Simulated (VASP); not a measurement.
# Na4BeHg2 (P3m1) in VASP: single point with PBE

Aim: the single point of Na4BeHg2 with PBE.

All numbers are computed with VASP 6.6.1; they aren't measurements. Logs are shortened: lines on timing, memory, paths and dates and some standing lists are left out, and cuts for length are marked.

## (1) The cell of the first run

It takes space group P3m1 (No. 156, trigonal). Conventional cell: a = 3.431 Å, b = 3.431 Å, c = 18.212 Å, α = 90.00°, β = 90.00°, γ = 120.00°. Within 4.3 Å of Na (site symmetry 3m) lie 6 Hg at 3.24 to 3.26 Å and 6 Na at 3.43 Å. Na (site symmetry 3m) has 3 Hg at 3.26 Å and 9 Na at 3.43 to 3.83 Å within 4.3 Å. Na (site symmetry 3m) has 3 Be at 3.01 Å and 9 Na at 3.43 to 3.83 Å within 4.0 Å. Na (site symmetry 3m) has 3 Be at 3.03 Å and 3 Hg at 3.28 Å and 6 Na at 3.43 Å within 4.0 Å. Be (site symmetry 3m) has 6 Na at 3.01 to 3.03 Å and 6 Be at 3.43 Å within 4.0 Å. Hg (site symmetry 3m) has 6 Na at 3.26 Å and 6 Hg at 3.43 Å within 4.3 Å. Hg (site symmetry 3m) has 6 Na at 3.24 to 3.28 Å and 6 Hg at 3.43 Å within 4.3 Å.

The cell was generated, and may not be a known phase.

## (2) Single point, PBE

The input, INCAR:

```
PREC = Accurate
ENCUT = 520
EDIFF = 1E-7
ISMEAR = 0
SIGMA = 0.1
LREAL = False
LASPH = True
NELM = 60
ALGO = Fast
ISIF = 2
LWAVE = False
LCHARG = False
GGA = PE
NBANDS = 36
```

The input, KPOINTS:

```
regular mesh
0
Gamma
  12 12 2
```

The input, POSCAR:

```
Na4BeHg2
1.0
    3.4310580670      0.0000000000      0.0000000000
   -1.7155290335      2.9713834479      0.0000000000
    0.0000000000      0.0000000000     18.2115647727
Na Be Hg
4 1 2
Direct
    0.0000000000      0.0000000000     -0.0002326040
    0.6666666667      0.3333333333      0.2843736631
    0.0000000000      0.0000000000      0.4646726389
    0.0000000000      0.0000000000      0.7152871162
    0.3333333333      0.6666666667      0.5892747723
    0.3333333333      0.6666666667      0.1420016563
    0.3333333333      0.6666666667      0.8587018172
```

Potentials or basis: VASP PAW PBE potentials, release 64 (Na_pv, Be, Hg).

Started as:

```sh
$ cat potpaw_PBE.64/Na_pv/POTCAR potpaw_PBE.64/Be/POTCAR potpaw_PBE.64/Hg/POTCAR > POTCAR
$ mpirun -np 1 vasp_std > vasp.out
```

OUTCAR:

```text
PREC = Accurate
   ENCUT = 520
   EDIFF = 1E-7
   ISMEAR = 0
   LREAL = False
   LASPH = True
   NELM = 60
   ISIF = 2
   GGA = PE

 ion  position               nearest neighbor table
   1  0.000  0.000  1.000-   7 3.24   7 3.24   7 3.24   6 3.26   6 3.26   6 3.26
   2  0.667  0.333  0.284-   6 3.26   6 3.26   6 3.26
   3  0.000  0.000  0.465-
   4  0.000  0.000  0.715-   7 3.28   7 3.28   7 3.28
   5  0.333  0.667  0.589-
   6  0.333  0.667  0.142-   1 3.26   1 3.26   1 3.26   2 3.26   2 3.26   2 3.26
   7  0.333  0.667  0.859-   1 3.24   1 3.24   1 3.24   4 3.28   4 3.28   4 3.28

  LATTYP: Found a hexagonal cell.
 ALAT       =     3.4310580670
 C/A-ratio  =     5.3078567652

  Lattice vectors:

 A1 = (   3.4310580670,   0.0000000000,   0.0000000000)
 A2 = (  -1.7155290335,   2.9713834479,   0.0000000000)
 A3 = (   0.0000000000,   0.0000000000,  18.2115647727)

Analysis of symmetry for initial positions (statically):
=====================================================================
 Subroutine PRICEL returns:
 Original cell was already a primitive cell.

 Routine SETGRP: Setting up the symmetry group for a
 hexagonal supercell.

 Subroutine GETGRP returns: Found  6 space group operations
 (whereof  6 operations were pure point group operations)
 out of a pool of 24 trial point group operations.

The static configuration has the point symmetry C_3v.

Analysis of symmetry for dynamics (positions and initial velocities):
=====================================================================
 Subroutine PRICEL returns:
 Original cell was already a primitive cell.

 Routine SETGRP: Setting up the symmetry group for a
 hexagonal supercell.

 Subroutine GETGRP returns: Found  6 space group operations
 (whereof  6 operations were pure point group operations)
 out of a pool of 24 trial point group operations.

The dynamic configuration has the point symmetry C_3v.

 Subroutine INISYM returns: Found  6 space group operations
 (whereof  6 operations are pure point group operations),
 and found     1 'primitive' translations

----------------------------------------------------------------------------------------

                                     Primitive cell

  volume of cell :     185.6667

  direct lattice vectors                    reciprocal lattice vectors
     3.431058067  0.000000000  0.000000000     0.291455283  0.168271786  0.000000000
    -1.715529033  2.971383448  0.000000000     0.000000000  0.336543572  0.000000000
     0.000000000  0.000000000 18.211564773     0.000000000  0.000000000  0.054910164

  length of vectors
     3.431058067  3.431058067 18.211564773     0.336543572  0.336543572  0.054910164

  position of ions in fractional coordinates (direct lattice)
     0.000000000  0.000000000  0.999767396
     0.666666667  0.333333333  0.284373663
     0.000000000  0.000000000  0.464672639
     0.000000000  0.000000000  0.715287116
     0.333333333  0.666666667  0.589274772
     0.333333333  0.666666667  0.142001656
     0.333333333  0.666666667  0.858701817

  ion indices of the primitive-cell ions
   primitive index   ion index
                 1           1
                 2           2
                 3           3
                 4           4
                 5           5
                 6           6
                 7           7

----------------------------------------------------------------------------------------

 KPOINTS: regular mesh

Automatic generation of k-mesh.
 Grid dimensions read from file:
 generate k-points for:   12   12    2

 Generating k-lattice:

  Cartesian coordinates                     Fractional coordinates (reciprocal lattice)
     0.024287940  0.014022649  0.000000000     0.083333333 -0.000000000  0.000000000
     0.000000000  0.028045298  0.000000000     0.000000000  0.083333333  0.000000000
     0.000000000  0.000000000  0.027455082     0.000000000  0.000000000  0.500000000

  Length of vectors
     0.028045298  0.028045298  0.027455082

  Shift w.r.t. Gamma in fractional coordinates (k-lattice)
     0.000000000  0.000000000  0.000000000

 Subroutine IBZKPT returns following result:
 ===========================================

 Found     38 irreducible k-points:

 Following reciprocal coordinates:
            Coordinates               Weight
  0.000000  0.000000  0.000000      1.000000
  0.083333 -0.000000  0.000000      6.000000
  0.166667  0.000000  0.000000      6.000000
  0.250000  0.000000  0.000000      6.000000
  0.333333  0.000000  0.000000      6.000000
  0.416667 -0.000000  0.000000      6.000000
[... 16 lines left out ...]
  0.250000  0.000000  0.500000      6.000000
  0.333333  0.000000  0.500000      6.000000
 [... further k-points ...]
   k-points           NKPTS =     38   k-points in BZ     NKDIM =     38   number of bands    NBANDS=     36
   number of dos      NEDOS =    301   number of ions     NIONS =      7
   total plane-waves  NPLWV = 109760
   dimension x,y,z NGX =    28 NGY =   28 NGZ =  140
   dimension x,y,z NGXF=    56 NGYF=   56 NGZF=  280
   ions per type =               4   1   2
   NGX,Y,Z   is equivalent  to a cutoff of  13.57, 13.57, 12.78 a.u.
   NGXF,Y,Z  is equivalent  to a cutoff of  27.13, 27.13, 25.56 a.u.
 SYSTEM =  unknown system
   PREC   = accura    normal or accurate (medium, high low for compatibility)
   ISTART =      0    job   : 0-new  1-cont  2-samecut
   ICHARG =      2    charge: 1-file 2-atom 10-const
   ISPIN  =      1    spin polarized calculation?
   LNONCOLLINEAR =      F non collinear calculations
   LSORBIT =      F    spin-orbit coupling
   LASPH  =      T    aspherical Exc in radial PAW
   ENCUT  =  520.0 eV  38.22 Ry    6.18 a.u.   6.38  6.38 33.86*2*pi/ulx,y,z
   NELM   =     60;   NELMIN=  2; NELMDL= -5     # of ELM steps
   EDIFF  = 0.1E-06   stopping-criterion for ELM
   LREAL  =      F    real-space projection
   EDIFFG = 0.1E-05   stopping-criterion for IOM
   NSW    =      0    number of steps for IOM
   IBRION =     -1    ionic relax: 0-MD 1-quasi-New 2-CG
   NFREE  =      0    steps in history (QN), initial steepest desc. (CG)
   ISIF   =      2    stress and relaxation
   ISYM   =      2    0-nonsym 1-usesym 2-fastsym
   POTIM  = 0.5000    time-step for ionic-motion
   TEBEG  =    0.0;   TEEND  =   0.0 temperature during run
   PSTRESS=    0.0 pullay stress
   NELECT =      54.0000    total number of electrons
   NUPDOWN=      -1.0000    fix difference up-down
   EMIN   =  10.00;   EMAX   =-10.00  energy-range for DOS
   EFERMI =   0.00;   METHOD = LEGACY
   ISMEAR =     0;   SIGMA  =   0.10  broadening in eV -4-tet -1-fermi 0-gaus
   EFERMI_NEDOS =   21; number of points for ismear=-14 and -15
   IALGO  =     68    algorithm
   IMIX   =      4    mixing-type and parameters
     AMIX     =   0.40;   BMIX     =  1.00
     AMIX_MAG =   1.60;   BMIX_MAG =  1.00
  volume/ion in A,a.u.               =      26.52       178.99
  Fermi-wavevector in a.u.,A,eV,Ry     =   1.084663  2.049715 16.007164  1.176493
  Thomas-Fermi vector in A             =   2.220758
   LORBIT       =      0    0 simple, 1 ext, 2 COOP (PROOUT), +10 PAW based schemes
   GGA     = PE    functional components
   LHFCALC =     F    Hartree Fock is set to
   AEXX    =    0.0000 exact exchange contribution
   IVDW    =     0    specifies the selected vdW correction
   LEPSILON=     F    determine dielectric tensor
   LRPA    =     F    only Hartree local field effects (RPA)
 non-spin polarized calculation
 RMM-DIIS sequential band-by-band and
 Gauss-broadening in eV      SIGMA  =   0.10
  energy-cutoff  :      520.00
  volume of cell :      185.67
 maximum number of plane-waves:      5035
 NGX is ok and might be reduce to    28

 number of electron      54.0000015 magnetization

 Free energy of the ion-electron system (eV)
  ---------------------------------------------------
  ext. energy  EPLUGINS =         0.00000000
  ---------------------------------------------------
  free energy    TOTEN  =        -7.91700146 eV

  energy without entropy =       -7.90241720  energy(sigma->0) =       -7.90970933

 E-fermi :   1.4438     XC(G=0):  -8.1498

 val. band max:        1.4310333880   @ k =   0.4167  -0.0000   0.0000
 cond. band min:       1.4478060351   @ k =   0.3333   0.0000   0.5000
 fundamental gap:      0.0167726470
 Fermi energy:         1.4437922035

 k-point     1 :       0.0000    0.0000    0.0000
  band No.  band energies     occupation
      1     -23.3899      2.00000
      2     -23.3803      2.00000
      3     -23.3803      2.00000
      4     -23.2973      2.00000
      5     -23.2966      2.00000
      6     -23.2966      2.00000
[... 28 lines left out ...]
     35       8.0059      0.00000
     36      11.9846      0.00000

 k-point     2 :       0.0833   -0.0000    0.0000
  band No.  band energies     occupation
      1     -23.3892      2.00000
      2     -23.3847      2.00000
      3     -23.3813      2.00000
      4     -23.3010      2.00000
      5     -23.2976      2.00000
      6     -23.2966      2.00000
[... 28 lines left out ...]
     35       8.1127      0.00000
     36      10.4577      0.00000

 k-point     3 :       0.1667    0.0000    0.0000
  band No.  band energies     occupation
      1     -23.3967      2.00000
      2     -23.3873      2.00000
      3     -23.3841      2.00000
      4     -23.3132      2.00000
      5     -23.3004      2.00000
      6     -23.2947      2.00000
[... 28 lines left out ...]
     35       8.0867      0.00000
     36       8.3854      0.00000
[... 742 lines left out ...]
 k-point    23 :       0.2500    0.0000    0.5000
  band No.  band energies     occupation
      1     -23.4130      2.00000
      2     -23.3879      2.00000
      3     -23.3848      2.00000
      4     -23.3297      2.00000
      5     -23.3043      2.00000
      6     -23.2920      2.00000
[... 28 lines left out ...]
     35       6.5054      0.00000
     36       7.0031      0.00000

 k-point    24 :       0.3333    0.0000    0.5000
  band No.  band energies     occupation
      1     -23.4292      2.00000
      2     -23.3917      2.00000
      3     -23.3823      2.00000
      4     -23.3462      2.00000
      5     -23.3081      2.00000
      6     -23.2893      2.00000
[... 28 lines left out ...]
     35       6.1278      0.00000
     36       6.6333      0.00000

 [... further k-points ...]
[... 5 lines left out ...]
  --------------------------------------------------------------------------------------
  -------------------------------------------------------------------------------------
  Total        0.0291521      0.0291521     -0.0175336     -0.0000000      0.0000000      0.0000000
  in kB        0.2515624      0.2515624     -0.1513032     -0.0000000      0.0000000      0.0000000
  external PRESSURE =       0.1172739 kB  Pullay stress =       0.0000000 kB

 VOLUME and BASIS-vectors are now :
 -----------------------------------------------------------------------------
  energy-cutoff  :      520.00
  volume of cell :      185.67
      direct lattice vectors                 reciprocal lattice vectors
     3.431058067  0.000000000  0.000000000     0.291455283  0.168271786  0.000000000
    -1.715529033  2.971383448  0.000000000     0.000000000  0.336543572  0.000000000
     0.000000000  0.000000000 18.211564773     0.000000000  0.000000000  0.054910164

 POSITION                                       TOTAL-FORCE (eV/Angst)
 -----------------------------------------------------------------------------------
      0.00000      0.00000     18.20733         0.000000      0.000000      0.004125
      1.71553      0.99046      5.17889        -0.000000      0.000000      0.004103
      0.00000      0.00000      8.46242         0.000000      0.000000     -0.007724
      0.00000      0.00000     13.02650         0.000000      0.000000     -0.005761
     -0.00000      1.98092     10.73162         0.000000      0.000000      0.003981
     -0.00000      1.98092      2.58607         0.000000      0.000000      0.003175
     -0.00000      1.98092     15.63830         0.000000     -0.000000     -0.001899
 -----------------------------------------------------------------------------------
    total drift:                                0.000001     -0.000000     -0.000388

  FREE ENERGIE OF THE ION-ELECTRON SYSTEM (eV)
  ---------------------------------------------------
  free  energy   TOTEN  =        -7.9170014638 eV

  energy  without entropy=       -7.9024171995  energy(sigma->0) =       -7.90970933
```

Wall time 3.7 min (1 thread of AMD EPYC 9R45 (Zen 5), shared host); peak memory 0.42 GiB.

What came out:

```
Free energy            : -7.9170 eV
Pressure               : 0.0 GPa
Largest force          : 0.008 eV/Å
Band gap on the k mesh : zero (bands 27 and 28 overlap by 2.89 eV)
```

Forces on the atoms (eV/Å):
```
Na   0.000  0.000  0.004
Na   0.000  0.000  0.004
Na   0.000  0.000 -0.008
Na   0.000  0.000 -0.006
Be   0.000  0.000  0.004
Hg   0.000  0.000  0.003
Hg   0.000  0.000 -0.002
```

Caveat: spin-orbit coupling is left out, which moves the levels of the heavy elements.
